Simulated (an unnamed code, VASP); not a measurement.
HfN in VASP and in the unnamed code

INCAR

```
PREC = Accurate
ENCUT = 520
EDIFF = 1E-6
ISMEAR = 0
SIGMA = 0.05
LREAL = F
LASPH = T
NELM = 80
ALGO = Normal
ISIF = 2
LWAVE = F
LCHARG = T
GGA = PE
LELF = T
LVHAR = T
NBANDS = 23
```

KPOINTS

```
Automatic mesh
0
Gamma
  10 10 8
```

POSCAR

```
HfN
1.0
    3.8567057347      0.0000000000      0.0000000000
    0.0000000000      3.8567057347      0.0000000000
    0.0000000000      0.0000000000      4.8184718836
Hf N
2 2
Direct
    0.5311146373      0.0000000000      0.1768716561
    0.0000000000      0.5000000000      0.8231283439
    0.0000000000      0.0000000000      0.0000000000
    0.5000000000      0.5000000000      0.0000000000
```

Input for the unnamed code:

```yaml
crystal:
  lattice:
    - [3.8567057347, 0.0, 0.0]
    - [0.0, 3.8567057347, 0.0]
    - [0.0, 0.0, 4.8184718836]
  atoms:
    - { symbol: Hf, position: [0.5311146373, 0.0, 0.1768716561] }
    - { symbol: Hf, position: [0.0, 0.5, 0.8231283439] }
    - { symbol: "N", position: [0.0, 0.0, 0.0] }
    - { symbol: "N", position: [0.5, 0.5, 0.0] }
basis:
  ecutwfc: 420
  ecutrho_ratio: 4
kpoints:
  mp_grid: { grid: [10, 10, 8] }
hamiltonian:
  xc: pbe
scf:
  occupations: { method: gaussian, width: 0.05 }
output:
  forces: true
  stress: true
  eigenvalues: true
```

Alike in both runs: task single point; functional PBE; k mesh 10 × 10 × 8; occupations gaussian, width 0.05 eV; no spin polarisation.

```csv
,VASP,unnamed code
version,VASP 6.6.1,unnamed code
potentials or method,"VASP PAW PBE potentials, release 64 (Hf_pv, N)","scalar-relativistic, plane waves, PAW"
plane-wave cutoff (eV),520,420
valence electrons in the cell,30,62
```

VASP gave:

* gap on the k mesh at the Fermi level (eV): none
* pressure (GPa): -0.4
* traceless stress, the component that is largest in VASP (GPa): -3.49
* rms of the force components (eV/Å): 0.497

What did the unnamed code give for the same quantities?

gap on the k mesh at the Fermi level (eV): none; pressure (GPa): 0.8; traceless stress, the component that is largest in VASP (GPa): -3.50; rms of the force components (eV/Å): 0.503.

Atom by atom the forces differ by 0.073 eV/Å (rms over components). A gap of «none» marks a metal or a gap that the smearing closes. VASP's potentials hold 30 valence electrons a cell and the unnamed code's 62, so a difference there can come from the potentials and not from the codes.

Spin-orbit coupling is off throughout.

Run times:

- unnamed code: 36 s of wall time on 2 threads of an Arm Neoverse V2, started by `dft run input.yaml --threads 2 --pin off --max-ram 2662MiB --backend cpu --events-out ev --progress --plain --runs-dir out`.

Each run was timed once on a shared host, so it is rough. A time includes anything else that the run computed. The unnamed code was a development build.
